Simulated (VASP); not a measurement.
Wanted: the native input for a VASP 6.6.1 run.

- Task: single point
- Functional: LDA
- Potentials or basis: VASP PAW LDA potentials, release 64 (Al, Ru_pv)
- Cutoff: 520 eV
- k mesh: 10 × 10 × 10
- Occupations: gaussian, width 0.03 eV
- Spin: no spin polarisation
- Dipole correction: no
- Further INCAR settings: ALGO = Normal; EDIFF = 1e-07; NBANDS = 29

The structure of Al2Ru lies in POSCAR:

```
Al2Ru
1.0
    0.0000000000      3.9049449946      4.2930005655
    2.4436392532      0.0000000000      4.2930005655
    2.4436392532      3.9049449946      0.0000000000
Al Ru
4 2
Direct
    0.0788992938      0.4211007062      0.0788992938
    0.4211007062      0.0788992938      0.4211007062
    0.1711007062      0.8288992938      0.1711007062
    0.8288992938      0.1711007062      0.8288992938
    0.7500000000      0.7500000000      0.7500000000
    0.5000000000      0.5000000000      0.5000000000
```

One way to write it, as run:

INCAR

```
  PREC = Accurate
  ENCUT = 520
  EDIFF = 1E-7
  ISMEAR = 0
  SIGMA = 0.03
  LREAL = False
  LASPH = True
  NELM = 80
  ALGO = Normal
  ISIF = 2
  LWAVE = False
  LCHARG = False
  NBANDS = 29
```

KPOINTS

```
Automatic mesh
0
Gamma
  10 10 10
```

Potentials or basis: VASP PAW LDA potentials, release 64 (Al, Ru_pv).

Run with:

```console
$ cat potpaw_LDA.64/Al/POTCAR potpaw_LDA.64/Ru_pv/POTCAR > POTCAR
$ mpirun -np 1 vasp_std > vasp.out
```

It gave:

```yaml
Pressure: -2.8 GPa
Largest_force: 0.278 eV/Å
Band_gap_on_the_k_mesh: 0.34 eV (least direct gap 1.18 eV)
```

Caveat: the stress differs along the axes, from -14 to 3 GPa.

Run time: 6.2 min on 1 thread of Intel(R) Xeon(R) Platinum 8488C (Sapphire Rapids), on a shared host, peak memory 0.44 GiB.
